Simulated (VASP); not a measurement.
Input of a VASP 6.6.1 run:

Contents of INCAR:

```
ALGO     = Normal         # electronic algorithm
EDIFF    = 1E-6           # SCF threshold, eV
ENCUT    = 600            # plane-wave cutoff, eV
GGA      = PE             # functional
GGA_COMPAT= False        
ISIF     = 2              # what is computed and relaxed
ISMEAR   = 0              # smearing method
LASPH    = True           # aspherical terms in the spheres
LCHARG   = True           # write CHGCAR
LELF     = True           # ELF
LREAL    = False          # projectors in reciprocal space
LVHAR    = True         
LWAVE    = False          # write WAVECAR
NBANDS   = 34             # bands
NELM     = 120            # most SCF steps
PREC     = Accurate       # precision mode
SIGMA    = 0.01           # smearing width, eV
```

The input KPOINTS:

```
k-points
0
Gamma
  6 6 4
```

The input POSCAR:

```
SiO2
1.0
    5.0201391956      0.0000000000      0.0000000000
   -2.5100695978      4.3475680739      0.0000000000
    0.0000000000      0.0000000000      5.5092919985
Si O
3 6
Direct
    0.4765254792     -0.0000000721      0.6666668514
   -0.0000000721      0.4765254792      0.3333331486
    0.5234746519      0.5234746519      0.0000000000
    0.4144610398      0.2557637741      0.7945757264
    0.7442363070      0.1586972740      0.4612424668
    0.8413027332      0.5855388127      0.1279088007
    0.2557637741      0.4144610398      0.2054242736
    0.1586972740      0.7442363070      0.5387575332
    0.5855388127      0.8413027332      0.8720911993
```

Potentials or basis: VASP PAW PBE potentials, release 64 (Si, O).

Launch:

```bash
$ cat potpaw_PBE.64/Si/POTCAR potpaw_PBE.64/O/POTCAR > POTCAR
$ mpirun -np 1 vasp_std > vasp.out
```

(1) What does it give for the pressure?

(2) Predict the largest force.

(3) Predict the band gap on the k mesh.

## Answers

(1) -0.1 GPa.

(2) 0.012 eV/Å.

(3) 5.68 eV (least direct gap 6.02 eV).

Run time: the PBE single point behind this (9 atoms in its input) took 2.7 min (wall time) on one MPI rank of Intel Xeon 8481C. The host was shared with other jobs, which can slow a run.
